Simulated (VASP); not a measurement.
Write the native input for VASP 6.6.1 that does the following.

| Quantity | Value |
| --- | --- |
| Task | single point |
| Functional | PBE |
| Potentials or basis | VASP PAW PBE potentials, release 64 (Li_sv, Nb_sv, O) |
| Cutoff | 520 eV |
| k mesh | 7 × 7 × 7 |
| Occupations | fermi-dirac, width 0.02 eV |
| Spin | no spin polarisation |
| Dipole correction | no |
| Further INCAR settings | ALGO = Normal; EDIFF = 1e-07; NBANDS = 45 |

The structure of LiNbO3 lies in POSCAR:

```
LiNbO3
1.0
    2.5750991265      1.4867341739      4.4831169000
   -2.5750991265      1.4867341739      4.4831169000
    0.0000000000     -2.9734683477      4.4831169000
Li Nb O
2 2 6
Direct
    0.2760421378      0.2760421378      0.2760421378
    0.7760421378      0.7760421378      0.7760421378
   -0.0041321906     -0.0041321906     -0.0041321906
    0.4958678094      0.4958678094      0.4958678094
    0.1005277239      0.3631667495      0.7136955796
    0.7136955796      0.1005277239      0.3631667495
    0.3631667495      0.7136955796      0.1005277239
    0.2136955796      0.8631667495      0.6005277239
    0.8631667495      0.6005277239      0.2136955796
    0.6005277239      0.2136955796      0.8631667495
```

This cell differs from its parent crystal: z stretched by -3 %, then relaxed in part.

One way to write it, as run:

INCAR

```
PREC = Accurate
ENCUT = 520
EDIFF = 1E-7
ISMEAR = -1
SIGMA = 0.02
LREAL = False
LASPH = True
NELM = 80
ALGO = Normal
ISIF = 2
LWAVE = False
LCHARG = True
GGA = PE
LELF = True
LVHAR = True
NBANDS = 45
```

KPOINTS

```
Automatic mesh
0
Gamma
  7 7 7
```

Potentials or basis: VASP PAW PBE potentials, release 64 (Li_sv, Nb_sv, O).

Launch:

```console
$ cat potpaw_PBE.64/Li_sv/POTCAR potpaw_PBE.64/Nb_sv/POTCAR potpaw_PBE.64/O/POTCAR > POTCAR
$ mpirun -np 1 vasp_std > vasp.out
```

Results of the run:

The largest force is 0.018 eV/Å and the band gap on the k mesh is 3.59 eV (least direct gap 3.68 eV).

Caveat: the cell differs from its parent crystal (z stretched by -3 %, then relaxed in part).

Wall time 3.3 min on 1 thread of AMD EPYC 9R45 96-Core Processor (Zen 5) (shared host), peak memory 0.3 GiB.
